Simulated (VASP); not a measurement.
# HfZrS4 (an interface model) in VASP: single point with PBE+D4

Aim: the single point of HfZrS4 (an interface model) with PBE+D4.

Program: VASP 6.6.1. These are calculated values, not measurements. Logs are shortened: lines on timing, memory, paths and dates and some standing lists are left out, and cuts for length are marked.

### Step 1. The cell of the first run

The cell holds layers of an interface, 6 atoms: a = 3.641 Å, b = 3.641 Å, c = 23.980 Å, α = 90.00°, β = 90.00°, γ = 120.00°.

### Step 2. Single point, PBE+D4

The input, INCAR:

```
SYSTEM = HfZrS4
ALGO     = Normal         ! electronic algorithm
DIPOL    = 0.5 0.5 0.500
EDIFF    = 1E-6           ! SCF threshold, eV
ENCUT    = 400            ! plane-wave cutoff, eV
GGA      = PE             ! functional
GGA_COMPAT= .FALSE.      
IDIPOL   = 3            
ISIF     = 2              ! what is computed and relaxed
ISMEAR   = 0              ! smearing method
IVDW     = 13             ! dispersion correction
LASPH    = .TRUE.         ! aspherical terms in the spheres
LCHARG   = .FALSE.        ! write CHGCAR
LDIPOL   = .TRUE.       
LREAL    = .FALSE.        ! projectors in reciprocal space
LWAVE    = .FALSE.        ! write WAVECAR
NBANDS   = 32             ! bands
NELM     = 120            ! most SCF steps
NELMDL   = -8           
PREC     = Accurate       ! precision mode
SIGMA    = 0.04           ! smearing width, eV
```

The input, KPOINTS:

```
k-points
0
G
  12 12 1
  0 0 0
```

The input, POSCAR:

```
HfZrS4
1.0
    3.6412540020      0.0000000000      0.0000000000
   -1.8206270010      3.1534184674      0.0000000000
    0.0000000000      0.0000000000     23.9800000000
S Hf Zr
4 1 1
Direct
    0.3333333333      0.6666666667      0.3145598124
    0.6666666667      0.3333333333      0.4349246051
    0.0000000000      0.0000000000      0.5639594622
    0.3333333333      0.6666666667      0.6857200399
    0.0000000000      0.0000000000      0.3747604277
    0.6666666667      0.3333333333      0.6248246102
```

Potentials or basis: VASP PAW PBE potentials, release 64 (S, Hf_pv, Zr_sv).

On the command line:

```
cat potpaw_PBE.64/S/POTCAR potpaw_PBE.64/Hf_pv/POTCAR potpaw_PBE.64/Zr_sv/POTCAR > POTCAR
mpirun -np 1 vasp_std > vasp.out
```

OUTCAR:

```text
SYSTEM = HfZrS4
   EDIFF = 1E-6
   ENCUT = 400
   GGA = PE
   ISIF = 2
   ISMEAR = 0
   IVDW = 13
   LASPH = .TRUE.
   LREAL = .FALSE.
   NELM = 120
   NELMDL = -8
   PREC = Accurate

 ion  position               nearest neighbor table
   1  0.333  0.667  0.315-   5 2.55   5 2.55   5 2.55
   2  0.667  0.333  0.435-   5 2.55   5 2.55   5 2.55
   3  0.000  0.000  0.564-   6 2.56   6 2.56   6 2.56
   4  0.333  0.667  0.686-   6 2.56   6 2.56   6 2.56
   5  0.000  0.000  0.375-   2 2.55   2 2.55   2 2.55   1 2.55   1 2.55   1 2.55
   6  0.667  0.333  0.625-   3 2.56   3 2.56   3 2.56   4 2.56   4 2.56   4 2.56

  LATTYP: Found a hexagonal cell.
 ALAT       =     3.6412540020
 C/A-ratio  =     6.5856432940

  Lattice vectors:

 A1 = (   3.6412540020,   0.0000000000,   0.0000000000)
 A2 = (  -1.8206270010,   3.1534184674,   0.0000000000)
 A3 = (   0.0000000000,   0.0000000000,  23.9800000000)

Analysis of symmetry for initial positions (statically):
=====================================================================
 Subroutine PRICEL returns:
 Original cell was already a primitive cell.

 Routine SETGRP: Setting up the symmetry group for a
 hexagonal supercell.

 Subroutine GETGRP returns: Found  6 space group operations
 (whereof  6 operations were pure point group operations)
 out of a pool of 24 trial point group operations.

The static configuration has the point symmetry C_3v.

Analysis of symmetry for dynamics (positions and initial velocities):
=====================================================================
 Subroutine PRICEL returns:
 Original cell was already a primitive cell.

 Routine SETGRP: Setting up the symmetry group for a
 hexagonal supercell.

 Subroutine GETGRP returns: Found  6 space group operations
 (whereof  6 operations were pure point group operations)
 out of a pool of 24 trial point group operations.

The dynamic configuration has the point symmetry C_3v.

 Subroutine INISYM returns: Found  6 space group operations
 (whereof  6 operations are pure point group operations),
 and found     1 'primitive' translations

----------------------------------------------------------------------------------------

                                     Primitive cell

  volume of cell :     275.3479

  direct lattice vectors                    reciprocal lattice vectors
     3.641254002  0.000000000  0.000000000     0.274630663  0.158558087  0.000000000
    -1.820627001  3.153418467  0.000000000     0.000000000  0.317116174  0.000000000
     0.000000000  0.000000000 23.980000000     0.000000000  0.000000000  0.041701418

  length of vectors
     3.641254002  3.641254002 23.980000000     0.317116174  0.317116174  0.041701418

  position of ions in fractional coordinates (direct lattice)
     0.333333333  0.666666667  0.314559812
     0.666666667  0.333333333  0.434924605
     0.000000000  0.000000000  0.563959462
     0.333333333  0.666666667  0.685720040
     0.000000000  0.000000000  0.374760428
     0.666666667  0.333333333  0.624824610

  ion indices of the primitive-cell ions
   primitive index   ion index
                 1           1
                 2           2
                 3           3
                 4           4
                 5           5
                 6           6

----------------------------------------------------------------------------------------

 KPOINTS: k-points

Automatic generation of k-mesh.
 Grid dimensions read from file:
 generate k-points for:   12   12    1

 Generating k-lattice:

  Cartesian coordinates                     Fractional coordinates (reciprocal lattice)
     0.022885889  0.013213174  0.000000000     0.083333333  0.000000000  0.000000000
     0.000000000  0.026426348  0.000000000     0.000000000  0.083333333  0.000000000
     0.000000000  0.000000000  0.041701418     0.000000000  0.000000000  1.000000000

  Length of vectors
     0.026426348  0.026426348  0.041701418

  Shift w.r.t. Gamma in fractional coordinates (k-lattice)
     0.000000000  0.000000000  0.000000000

 Subroutine IBZKPT returns following result:
 ===========================================

 Found     19 irreducible k-points:

 Following reciprocal coordinates:
            Coordinates               Weight
  0.000000  0.000000  0.000000      1.000000
  0.083333 -0.000000  0.000000      6.000000
  0.166667 -0.000000  0.000000      6.000000
  0.250000  0.000000  0.000000      6.000000
  0.333333  0.000000  0.000000      6.000000
  0.416667 -0.000000  0.000000      6.000000
[... 11 lines left out ...]
  0.333333  0.250000  0.000000     12.000000
  0.333333  0.333333  0.000000      2.000000
   k-points           NKPTS =     19   k-points in BZ     NKDIM =     19   number of bands    NBANDS=     32
   number of dos      NEDOS =    301   number of ions     NIONS =      6
   total plane-waves  NPLWV =  92160
   dimension x,y,z NGX =    24 NGY =   24 NGZ =  160
   dimension x,y,z NGXF=    48 NGYF=   48 NGZF=  320
   ions per type =               4   1   1
   NGX,Y,Z   is equivalent  to a cutoff of  10.96, 10.96, 11.09 a.u.
   NGXF,Y,Z  is equivalent  to a cutoff of  21.91, 21.91, 22.18 a.u.
 SYSTEM =  HfZrS4
   PREC   = accura    normal or accurate (medium, high low for compatibility)
   ISTART =      0    job   : 0-new  1-cont  2-samecut
   ICHARG =      2    charge: 1-file 2-atom 10-const
   ISPIN  =      1    spin polarized calculation?
   LNONCOLLINEAR =      F non collinear calculations
   LSORBIT =      F    spin-orbit coupling
   LASPH  =      T    aspherical Exc in radial PAW
   ENCUT  =  400.0 eV  29.40 Ry    5.42 a.u.   5.94  5.94 39.11*2*pi/ulx,y,z
   NELM   =    120;   NELMIN=  2; NELMDL= -8     # of ELM steps
   EDIFF  = 0.1E-05   stopping-criterion for ELM
   LREAL  =      F    real-space projection
   EDIFFG = 0.1E-04   stopping-criterion for IOM
   NSW    =      0    number of steps for IOM
   IBRION =     -1    ionic relax: 0-MD 1-quasi-New 2-CG
   NFREE  =      0    steps in history (QN), initial steepest desc. (CG)
   ISIF   =      2    stress and relaxation
   ISYM   =      2    0-nonsym 1-usesym 2-fastsym
   POTIM  = 0.5000    time-step for ionic-motion
   TEBEG  =    0.0;   TEEND  =   0.0 temperature during run
   PSTRESS=    0.0 pullay stress
   NELECT =      46.0000    total number of electrons
   NUPDOWN=      -1.0000    fix difference up-down
   EMIN   =  10.00;   EMAX   =-10.00  energy-range for DOS
   EFERMI =   0.00;   METHOD = LEGACY
   ISMEAR =     0;   SIGMA  =   0.04  broadening in eV -4-tet -1-fermi 0-gaus
   EFERMI_NEDOS =   21; number of points for ismear=-14 and -15
   IALGO  =     38    algorithm
   IMIX   =      4    mixing-type and parameters
     AMIX     =   0.40;   BMIX     =  1.00
     AMIX_MAG =   1.60;   BMIX_MAG =  1.00
  volume/ion in A,a.u.               =      45.89       309.69
  Fermi-wavevector in a.u.,A,eV,Ry     =   0.901641  1.703854 11.060938  0.812956
  Thomas-Fermi vector in A             =   2.024746
   LORBIT       =      0    0 simple, 1 ext, 2 COOP (PROOUT), +10 PAW based schemes
   GGA     = PE    functional components
   LHFCALC =     F    Hartree Fock is set to
   AEXX    =    0.0000 exact exchange contribution
   IVDW    =    13    specifies the selected vdW correction
   LEPSILON=     F    determine dielectric tensor
   LRPA    =     F    only Hartree local field effects (RPA)
 non-spin polarized calculation
 Gauss-broadening in eV      SIGMA  =   0.04
  energy-cutoff  :      400.00
  volume of cell :      275.35
 maximum number of plane-waves:      5052
 NGX is ok and might be reduce to    24
   NGX = 11   NGY = 11   NGZ = 79

 dipolmoment           0.000000      0.000000     -0.001698 electrons x Angstroem

 number of electron      46.0000002 magnetization

 dipolmoment           0.000000      0.000000      0.000921 electrons x Angstroem

 Free energy of the ion-electron system (eV)
  ---------------------------------------------------
  ext. energy  EPLUGINS =         0.00000000
  ---------------------------------------------------
  free energy    TOTEN  =       -44.31361993 eV

  energy without entropy =      -44.31361993  energy(sigma->0) =      -44.31361993

 E-fermi :  -1.1095     XC(G=0):  -5.1237

 val. band max:       -1.3427171289   @ k =   0.0000   0.0000   0.0000
 cond. band min:      -0.3271864895   @ k =   0.5000   0.0000   0.0000
 fundamental gap:      1.0155306395
 Fermi energy:        -1.1095207709

 k-point     1 :       0.0000    0.0000    0.0000
  band No.  band energies     occupation
      1     -50.1970      2.00000
      2     -32.0362      2.00000
      3     -31.9241      2.00000
      4     -31.9241      2.00000
      5     -28.2688      2.00000
      6     -28.1059      2.00000
[... 24 lines left out ...]
     31       3.8695      0.00000
     32       4.1348      0.00000

 k-point     2 :       0.0833   -0.0000    0.0000
  band No.  band energies     occupation
      1     -50.1956      2.00000
      2     -32.0338      2.00000
      3     -31.9367      2.00000
      4     -31.9269      2.00000
      5     -28.2647      2.00000
      6     -28.1252      2.00000
[... 24 lines left out ...]
     31       3.8211      0.00000
     32       3.9193      0.00000

 k-point     3 :       0.1667   -0.0000    0.0000
  band No.  band energies     occupation
      1     -50.1918      2.00000
      2     -32.0272      2.00000
      3     -31.9710      2.00000
      4     -31.9347      2.00000
      5     -28.2534      2.00000
      6     -28.1774      2.00000
[... 24 lines left out ...]
     31       3.6316      0.00000
     32       3.7593      0.00000

 k-point     4 :       0.2500    0.0000    0.0000
  band No.  band energies     occupation
      1     -50.1865      2.00000
      2     -32.0209      2.00000
      3     -32.0146      2.00000
      4     -31.9452      2.00000
      5     -28.2507      2.00000
      6     -28.2349      2.00000
[... 24 lines left out ...]
     31       3.8147      0.00000
     32       3.8597      0.00000

 k-point     5 :       0.3333    0.0000    0.0000
  band No.  band energies     occupation
      1     -50.1813      2.00000
      2     -32.0636      2.00000
      3     -32.0087      2.00000
      4     -31.9557      2.00000
      5     -28.3181      2.00000
      6     -28.2210      2.00000
[... 409 lines left out ...]
     31       4.2598      0.00000
     32       4.8683      0.00000

 k-point    17 :       0.2500    0.2500    0.0000
  band No.  band energies     occupation
      1     -50.1761      2.00000
      2     -32.0734      2.00000
      3     -32.0044      2.00000
      4     -31.9978      2.00000
      5     -28.3319      2.00000
      6     -28.2246      2.00000
[... 24 lines left out ...]
     31       4.0153      0.00000
     32       4.6816      0.00000

 k-point    18 :       0.3333    0.2500    0.0000
  band No.  band energies     occupation
      1     -50.1741      2.00000
      2     -32.0748      2.00000
      3     -32.0214      2.00000
      4     -31.9966      2.00000
      5     -28.3339      2.00000
      6     -28.2520      2.00000
[... 24 lines left out ...]
     31       4.1751      0.00000
     32       4.5593      0.00000

 k-point    19 :       0.3333    0.3333    0.0000
  band No.  band energies     occupation
      1     -50.1734      2.00000
      2     -32.0519      2.00000
      3     -32.0519      2.00000
      4     -31.9955      2.00000
      5     -28.2987      2.00000
      6     -28.2986      2.00000
[... 24 lines left out ...]
     31       4.0168      0.00000
     32       4.5666      0.00000

------------------------ aborting loop because EDIFF is reached ----------------------------------------

 vacuum level on the upper side and lower side of the slab       (xc-potential included)        -0.139        -0.159

  DFT-D4 for vdW energy calculation

  Edisp (eV):   -1.39222

  FORCE on cell =-STRESS in cart. coord.  units (eV):
  Direction    XX          YY          ZZ          XY          YZ          ZX
  --------------------------------------------------------------------------------------
  -------------------------------------------------------------------------------------
  Total      -0.41109    -0.41109    -0.25551     0.00000     0.00000    -0.00000
  in kB      -2.39204    -2.39204    -1.48672     0.00000     0.00000    -0.00000
  external pressure =       -2.09 kB  Pullay stress =        0.00 kB

 VOLUME and BASIS-vectors are now :
 -----------------------------------------------------------------------------
  energy-cutoff  :      400.00
  volume of cell :      275.35
      direct lattice vectors                 reciprocal lattice vectors
     3.641254002  0.000000000  0.000000000     0.274630663  0.158558087  0.000000000
    -1.820627001  3.153418467  0.000000000     0.000000000  0.317116174  0.000000000
     0.000000000  0.000000000 23.980000000     0.000000000  0.000000000  0.041701418

 POSITION                                       TOTAL-FORCE (eV/Angst)
 -----------------------------------------------------------------------------------
     -0.00000      2.10228      7.54314         0.000000      0.000000      0.068490
      1.82063      1.05114     10.42949        -0.000000      0.000000     -0.073874
      0.00000      0.00000     13.52375         0.000000     -0.000000      0.001134
     -0.00000      2.10228     16.44357        -0.000000     -0.000000      0.004898
      0.00000      0.00000      8.98676        -0.000000      0.000000      0.000893
      1.82063      1.05114     14.98329        -0.000000      0.000000     -0.001542
 -----------------------------------------------------------------------------------
    total drift:                               -0.000000      0.000000     -0.000427

  FREE ENERGIE OF THE ION-ELECTRON SYSTEM (eV)
  ---------------------------------------------------
  free  energy   TOTEN  =       -45.7058433877 eV

  energy  without entropy=      -45.7058433877  energy(sigma->0) =      -45.70584339

 vacuum level on the upper side and lower side of the slab         4.925         4.903
```

Run time: 2.9 min. Hardware: 1 thread of Intel Xeon (Emerald Rapids), shared host; peak memory 0.35 GiB.

Results:

* Free energy: -45.7058 eV
* Largest force: 0.074 eV/Å
* Band gap on the k mesh: 1.02 eV (least direct gap 1.68 eV)
* Dispersion energy per atom: -0.232 eV

Forces in eV/Å, atoms in the order of the input:
```
S    0.000  0.000  0.068
S    0.000  0.000 -0.074
S    0.000  0.000  0.001
S    0.000  0.000  0.005
Hf   0.000  0.000  0.001
Zr   0.000  0.000 -0.002
```

Caveat: spin-orbit coupling is left out, which moves the levels of the heavy elements.
